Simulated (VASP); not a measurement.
# PbSe (Fm-3m) in VASP: a series of runs, part 2 of 2

VASP 6.6.1.

## 3. Single point, r2SCAN (32.44 Å³/atom)

This run uses another cell than the first one, of 32.44 Å³/atom.

Contents of POSCAR:

```
PbSe
1.0
    0.0000000000      3.1894029122      3.1894029122
    3.1894029122      0.0000000000      3.1894029122
    3.1894029122      3.1894029122      0.0000000000
Pb Se
1 1
Direct
    0.0000000000      0.0000000000      0.0000000000
    0.5000000000      0.5000000000      0.5000000000
```

Contents of INCAR.step1:

```
PREC = Accurate
ENCUT = 550
ISMEAR = 0
SIGMA = 0.02
LREAL = False
LASPH = True
NELM = 120
NBANDS = 17
GGA = PE
ALGO = Normal
EDIFF = 1E-5
LWAVE = True
LCHARG = False
GGA_COMPAT = False
```

Contents of INCAR.step2:

```
PREC = Accurate
ENCUT = 550
EDIFF = 1E-6
ISMEAR = 0
SIGMA = 0.02
LREAL = False
LASPH = True
NELM = 120
ALGO = Normal
ISIF = 2
LWAVE = False
LCHARG = True
METAGGA = R2SCAN
LMIXTAU = True
LELF = True
LVHAR = True
NBANDS = 17
ISTART = 1
GGA_COMPAT = False
```

Contents of KPOINTS:

```
Automatic mesh
0
Gamma
  10 10 10
```

Potentials or basis: VASP PAW PBE potentials, release 64 (Pb_d, Se).

On the command line:

```bash
> cat potpaw_PBE.64/Pb_d/POTCAR potpaw_PBE.64/Se/POTCAR > POTCAR
> cp INCAR.step1 INCAR
> mpirun -np 1 vasp_std > vasp.out
> cp INCAR.step2 INCAR
> mpirun -np 1 vasp_std > vasp.out
```

OUTCAR:

```text
PREC = Accurate
   ENCUT = 550
   EDIFF = 1E-6
   ISMEAR = 0
   LREAL = False
   LASPH = True
   NELM = 120
   ISIF = 2
   METAGGA = R2SCAN
   ISTART = 1

 ion  position               nearest neighbor table
   1  0.000  0.000  0.000-   2 3.19   2 3.19   2 3.19   2 3.19   2 3.19   2 3.19
   2  0.500  0.500  0.500-   1 3.19   1 3.19   1 3.19   1 3.19   1 3.19   1 3.19

  LATTYP: Found a face centered cubic cell.
 ALAT       =     6.3788058244

  Lattice vectors:

 A1 = (   0.0000000000,   3.1894029122,   3.1894029122)
 A2 = (   3.1894029122,   0.0000000000,   3.1894029122)
 A3 = (   3.1894029122,   3.1894029122,   0.0000000000)

Analysis of symmetry for initial positions (statically):
=====================================================================
 Subroutine PRICEL returns:
 Original cell was already a primitive cell.

 Routine SETGRP: Setting up the symmetry group for a
 face centered cubic supercell.

 Subroutine GETGRP returns: Found 48 space group operations
 (whereof 48 operations were pure point group operations)
 out of a pool of 48 trial point group operations.

The static configuration has the point symmetry O_h .

[... 159 lines left out ...]

 E-fermi :   3.4688     XC(G=0):  -9.4692

 val. band max:        3.3809276796   @ k =   0.5000   0.0000   0.0000
 cond. band min:       4.3131340484   @ k =   0.5000   0.0000   0.0000
 fundamental gap:      0.9322063688
 Fermi energy:         3.4687723338

 k-point     1 :       0.0000    0.0000    0.0000
  band No.  band energies     occupation
      1     -13.8537      2.00000
      2     -13.8537      2.00000
      3     -13.8537      2.00000
      4     -13.8443      2.00000
      5     -13.8443      2.00000
      6      -9.6807      2.00000
[... 457 lines left out ...]
      4     -13.8335      2.00000
      5     -13.8310      2.00000
      6      -8.8535      2.00000
[... 9 lines left out ...]
     16      14.6011      0.00000
     17      15.2572      0.00000

 [... further k-points ...]

------------------------ aborting loop because EDIFF is reached ----------------------------------------

  FORCE on cell =-STRESS in cart. coord.  units (eV):
  Direction    XX          YY          ZZ          XY          YZ          ZX
  --------------------------------------------------------------------------------------
  -------------------------------------------------------------------------------------
  Total       -1.6235365     -1.6235365     -1.6235365     -0.0000000      0.0000000      0.0000000
  in kB      -40.0880084    -40.0880084    -40.0880084     -0.0000000      0.0000000      0.0000000
  external PRESSURE =     -40.0880084 kB  Pullay stress =       0.0000000 kB

 VOLUME and BASIS-vectors are now :
 -----------------------------------------------------------------------------
  energy-cutoff  :      550.00
  volume of cell :       64.89
      direct lattice vectors                 reciprocal lattice vectors
     0.000000000  3.189402912  3.189402912    -0.156769155  0.156769155  0.156769155
     3.189402912  0.000000000  3.189402912     0.156769155 -0.156769155  0.156769155
     3.189402912  3.189402912  0.000000000     0.156769155  0.156769155 -0.156769155

 POSITION                                       TOTAL-FORCE (eV/Angst)
 -----------------------------------------------------------------------------------
      0.00000      0.00000      0.00000        -0.000000     -0.000000      0.000000
      3.18940      3.18940      3.18940         0.000000      0.000000     -0.000000
 -----------------------------------------------------------------------------------
    total drift:                                0.000000      0.000000      0.000000

  FREE ENERGIE OF THE ION-ELECTRON SYSTEM (eV)
  ---------------------------------------------------
  free  energy   TOTEN  =       -71.8598972373 eV

  energy  without entropy=      -71.8598972373  energy(sigma->0) =      -71.85989724
```

OSZICAR.step1:

```text
N       E                     dE             d eps       ncg     rms          rms(c)
DAV:   1     0.157839587140E+03    0.15784E+03   -0.95814E+03  1598   0.120E+03
DAV:   2     0.424597246341E+01   -0.15359E+03   -0.14807E+03  1643   0.302E+02
DAV:   3    -0.823263651477E+01   -0.12479E+02   -0.12368E+02  2111   0.916E+01
DAV:   4    -0.852763736798E+01   -0.29500E+00   -0.29477E+00  1913   0.162E+01
DAV:   5    -0.853754592418E+01   -0.99086E-02   -0.99080E-02  2298   0.291E+00    0.269E+00
DAV:   6    -0.814969467048E+01    0.38785E+00   -0.10379E+00  2336   0.604E+00    0.136E+00
DAV:   7    -0.814693630801E+01    0.27584E-02   -0.13799E-01  1846   0.166E+00    0.819E-01
DAV:   8    -0.815111893676E+01   -0.41826E-02   -0.17950E-02  1872   0.132E+00    0.232E-01
DAV:   9    -0.815025185384E+01    0.86708E-03   -0.39731E-03  2367   0.499E-01    0.821E-02
DAV:  10    -0.815038316667E+01   -0.13131E-03   -0.31590E-04  1845   0.105E-01    0.296E-02
DAV:  11    -0.815039288739E+01   -0.97207E-05   -0.44411E-05  2087   0.672E-02
   1 F= -.81503929E+01 E0= -.81503929E+01  d E =-.255648E-15
```

Wall time 3.5 min (1 thread of Intel Xeon 8481C, shared host); peak memory 0.25 GiB.

What came out:

| Property | Result |
| --- | --- |
| Free energy | -71.8599 eV |
| Pressure | -4.0 GPa |
| Band gap on the k mesh | 0.93 eV |

Levels at points of the mesh, in eV from the valence-band top:
```tsv
k point	band 8	band 9	band 10	band 11	band 12	band 13
(0.00, 0.00, 0.00)	-1.38	-1.38	-1.38	4.83	4.83	4.83
(0.50, 0.00, 0.00)	-1.05	-1.05	0.00	0.93	2.24	2.24
(0.50, 0.50, 0.00)	-4.06	-2.55	-2.55	4.59	5.59	5.59
```

Caveat: the cell stands under tension; the PAW data sets were made with another functional, which shifts forces and pressure a little; spin-orbit coupling is left out, which moves the levels of the heavy elements.

## 4. Single point, r2SCAN (31.26 Å³/atom)

This run uses another cell than the first one, of 31.26 Å³/atom.

Contents of POSCAR:

```
PbSe
1.0
    0.0000000000      3.1502651814      3.1502651814
    3.1502651814      0.0000000000      3.1502651814
    3.1502651814      3.1502651814      0.0000000000
Pb Se
1 1
Direct
    0.0000000000      0.0000000000      0.0000000000
    0.5000000000      0.5000000000      0.5000000000
```

Contents of INCAR.step1:

```
SYSTEM = PbSe
PREC = Accurate
ENCUT = 550
ISMEAR = 0
SIGMA = 0.02
LREAL = .False.
LASPH = .True.
NELM = 120
NBANDS = 17
GGA = PE
ALGO = Normal
EDIFF = 1E-5
LWAVE = .True.
LCHARG = .False.
GGA_COMPAT = .False.
```

Contents of INCAR.step2:

```
SYSTEM = PbSe
PREC = Accurate
ENCUT = 550
EDIFF = 1E-6
ISMEAR = 0
SIGMA = 0.02
LREAL = .False.
LASPH = .True.
NELM = 120
ALGO = Normal
ISIF = 2
LWAVE = .False.
LCHARG = .True.
METAGGA = R2SCAN
LMIXTAU = .True.
LELF = .True.
LVHAR = .True.
NBANDS = 17
ISTART = 1
GGA_COMPAT = .False.
```

Contents of KPOINTS:

```
Automatic mesh
0
Gamma
  10 10 10
  0 0 0
```

On the command line:

```bash
> cat potpaw_PBE.64/Pb_d/POTCAR potpaw_PBE.64/Se/POTCAR > POTCAR
> cp INCAR.step1 INCAR
> mpirun -np 1 vasp_std > vasp.out
> cp INCAR.step2 INCAR
> mpirun -np 1 vasp_std > vasp.out
```

Wall time 2.2 min (1 thread of Intel Xeon 8481C, shared host); peak memory 0.25 GiB.

Results (log left out):

```yaml
Free_energy: -71.9088 eV
Pressure: -2.7 GPa
Band_gap_on_the_k_mesh: 0.84 eV
```

Levels at points of the mesh, in eV from the valence-band top:
| k point | band 8 | band 9 | band 10 | band 11 | band 12 | band 13 |
| --- | --- | --- | --- | --- | --- | --- |
| (0.00, 0.00, 0.00) | -1.56 | -1.56 | -1.56 | 4.90 | 4.90 | 4.90 |
| (0.50, 0.00, 0.00) | -1.20 | -1.20 | 0.00 | 0.84 | 2.16 | 2.16 |
| (0.50, 0.50, 0.00) | -4.37 | -2.78 | -2.78 | 4.44 | 5.72 | 5.72 |

Caveat: the PAW data sets were made with another functional, which shifts forces and pressure a little; spin-orbit coupling is left out, which moves the levels of the heavy elements. A k mesh can miss the band edges.

## 5. The runs side by side

```csv
cell,gap on the mesh (eV),pressure (GPa)
"a = 4.234 Å, angles 60.0°, 2 atoms",0.33,6.0
"a = 4.510 Å, angles 60.0°, 2 atoms",0.93,-4.0
"a = 4.455 Å, angles 60.0°, 2 atoms",0.84,-2.7
```

Alike in all rows: task single point; level r2SCAN; potentials or basis VASP PAW PBE potentials, release 64 (Pb_d, Se); no spin polarisation; k mesh 10 × 10 × 10; cutoff (eV) 550; smearing gaussian 0.02 eV.

Caveats: the PAW data sets were made with another functional, which shifts forces and pressure a little; spin-orbit coupling is left out, which moves the levels of the heavy elements; the cell stands under pressure (at least some runs); the cell stands under tension (at least some runs).

Total energies depend on the potentials used, so only differences within one code and one set of settings carry meaning.
